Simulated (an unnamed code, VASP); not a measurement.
# Si in VASP and in the unnamed code

```
Si
1.0
     0.00000    2.06462    1.61041
     2.06462    0.00000    1.61041
     2.06462    2.06462    0.00000
Si
1
Cartesian
  0.0000 0.0000 0.0000
```

Alike in both runs: task single point; functional PBE; dispersion D3(BJ); k mesh 30 × 30 × 30; occupations gaussian, width 0.15 eV; no spin polarisation.

|  | VASP | unnamed code |
| --- | --- | --- |
| version | VASP 6.6.1 | unnamed code |
| potentials or method | VASP PAW PBE potentials, release 64 (Si) | scalar-relativistic, plane waves, PAW |
| plane-wave cutoff (eV) | 520 | 420 |
| valence electrons in the cell | 4 | 4 |

|  | VASP | unnamed code | unnamed code less VASP |
| --- | --- | --- | --- |
| gap on the k mesh at the Fermi level (eV) | none | none | - |
| pressure (GPa) | 0.7 | 0.7 | +0.04 |
| traceless stress, the component that is largest in VASP (GPa) | 0.48 | 0.48 | +0.001 |

A gap of «none» marks a metal or a gap that the smearing closes.

Run times:

- unnamed code: 9.4 s of wall time on 1 thread of an Arm Neoverse V2, started by `dft run input.yaml --threads 1 --pin off --max-ram 2560MiB --backend cpu --events-out ev --progress --plain --runs-dir out`.

Each run was timed once on a shared host, so it is rough. A run may also have computed things that aren't shown. The unnamed code was a development build. These times show the scale of the cost.
